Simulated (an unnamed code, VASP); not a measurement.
# Two plane-wave programs on K4Cl3

```
CELL_PARAMETERS angstrom
7.64022 0.00000 0.00000
-3.82011 6.61663 0.00000
0.00000 0.00000 5.28647
ATOMIC_POSITIONS crystal
K 0.17877 0.82123 0.50000
K 0.17877 0.35755 0.50000
K 0.64245 0.82123 0.50000
K 0.66667 0.33333 0.00000
Cl 0.81464 0.18536 0.50000
Cl 0.81464 0.62928 0.50000
Cl 0.37072 0.18536 0.50000
```

Alike in both runs: task relaxation of cell and atoms; functional PBE; k mesh 3 × 3 × 4; occupations gaussian, width 0.1 eV; no spin polarisation.

|  | VASP | unnamed code |
| --- | --- | --- |
| version | VASP 6.6.1 | unnamed code |
| potentials or method | VASP PAW PBE potentials, release 64 (K_sv, Cl), cutoff 600 eV | scalar-relativistic, plane waves, PAW |
| valence electrons in the cell | 57 | 57 |

VASP gave:

```
gap on the k mesh at the Fermi level, each at its own relaxed structure (eV)  : none
relaxed volume (Å³/atom)                                                      : 48.15
relaxed length of the cell vector where the two differ most in proportion (Å) : 4.416
```

Q: Estimate the unnamed code's values.

A: gap on the k mesh at the Fermi level, each at its own relaxed structure (eV): none; relaxed volume (Å³/atom): 48.07; relaxed length of the cell vector where the two differ most in proportion (Å): 4.473.

A gap of «none» marks a metal or a gap that the smearing closes.

Noted on VASP's run: the volume moved by over 15 %.

Cost of the runs:

|  | VASP | unnamed code |
| --- | --- | --- |
| wall time | not given | 30 s |
| run on | 1 core | 1 thread |
| processor | Intel Xeon Platinum 8259CL (Skylake/Cascade Lake) | Intel Xeon 6975P-C (Granite Rapids) |
| launch command | `mpirun -np 1 vasp_std > vasp.out` | `dft run input.yaml --threads 1 --pin off --max-ram 2560MiB --backend cpu --events-out ev --progress --plain --runs-dir out` |

Each time is that of a single run on a shared host, so it is rough. The unnamed code's time covers its whole relaxation, of 7 steps. The unnamed code was a development build.
